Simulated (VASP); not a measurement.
The system is Si4Cl.

```
CELL_PARAMETERS angstrom
0.00000 4.70625 4.70625
4.70625 0.00000 4.70625
4.70625 4.70625 0.00000
ATOMIC_POSITIONS crystal
Si 0.77255 0.22745 0.22745
Si 0.22745 0.77255 0.77255
Si 0.22745 0.77255 0.22745
Si 0.77255 0.22745 0.77255
Si 0.22745 0.22745 0.77255
Si 0.77255 0.77255 0.22745
Si 0.75000 0.75000 0.75000
Si 0.50000 0.50000 0.50000
Cl 0.00000 0.00000 0.00000
Cl 0.25000 0.25000 0.25000
```

The cell was generated, and may not be a known phase.

| Quantity | Value |
| --- | --- |
| Program | VASP 6.6.1 |
| Task | relaxation of cell and atoms |
| Functional | PBE |
| Potentials or basis | VASP PAW PBE potentials, release 64 (Si, Cl) |
| Cutoff | 500 eV |
| k mesh | 3 × 3 × 3 |
| Occupations | gaussian, width 0.2 eV |
| Spin | no spin polarisation |

At the start: pressure 2.2 GPa; volume 20.85 Å³/atom.

Task: How do energy, volume and symmetry change on relaxing?

Result: Over 6 steps the energy falls by 233.1 meV/atom and the volume is 24.45 Å³/atom (+17.3 %); space group F-43m (No. 216, to 0.1 Å) before and after.

Step by step:
```
step  energy change (eV)  largest force (eV/Å)  pressure (GPa)  volume (Å³)
   1              0.0000                2.4352            2.18       208.48
   2             -1.2503                1.2091           -0.87       217.14
   3             -1.7590                0.8658           -1.11       224.08
   4             -2.3220                0.0283            0.57       238.39
   5             -2.3214                0.0973            0.67       239.01
   6             -2.3314                0.0535           -0.09       244.50
```

Final structure:
```cif
data_structure
_symmetry_space_group_name_H-M 'P 1'
_symmetry_Int_Tables_number 1
_cell_length_a 7.0188
_cell_length_b 7.0188
_cell_length_c 7.0188
_cell_angle_alpha 60.000
_cell_angle_beta 60.000
_cell_angle_gamma 60.000
_cell_volume 244.50
loop_
_atom_site_label
_atom_site_type_symbol
_atom_site_fract_x
_atom_site_fract_y
_atom_site_fract_z
_atom_site_occupancy
Si1 Si 0.73087 0.26913 0.26913 1
Si2 Si 0.26913 0.73087 0.73087 1
Si3 Si 0.26913 0.73087 0.26913 1
Si4 Si 0.73087 0.26913 0.73087 1
Si5 Si 0.26913 0.26913 0.73087 1
Si6 Si 0.73087 0.73087 0.26913 1
Si7 Si 0.75000 0.75000 0.75000 1
Si8 Si 0.50000 0.50000 0.50000 1
Cl1 Cl 0.00000 0.00000 0.00000 1
Cl2 Cl 0.25000 0.25000 0.25000 1
```

Caveat: the k points lie up to 0.37 Å⁻¹ apart in the final cell, too coarse for converged energies and pressures of a metal; the volume moved by over 15 % at a fixed basis, so the end points are rough; the relaxation stopped at a loose force limit of 0.08 eV/Å, so its end isn't a converged minimum.

The PBE cell relaxation behind this (10 atoms in its input) took 4.3 min of wall time on one MPI rank of Intel Xeon 8481C. The command was `mpirun -np 1 vasp_std > vasp.out`. The host was shared, so the time is rough.
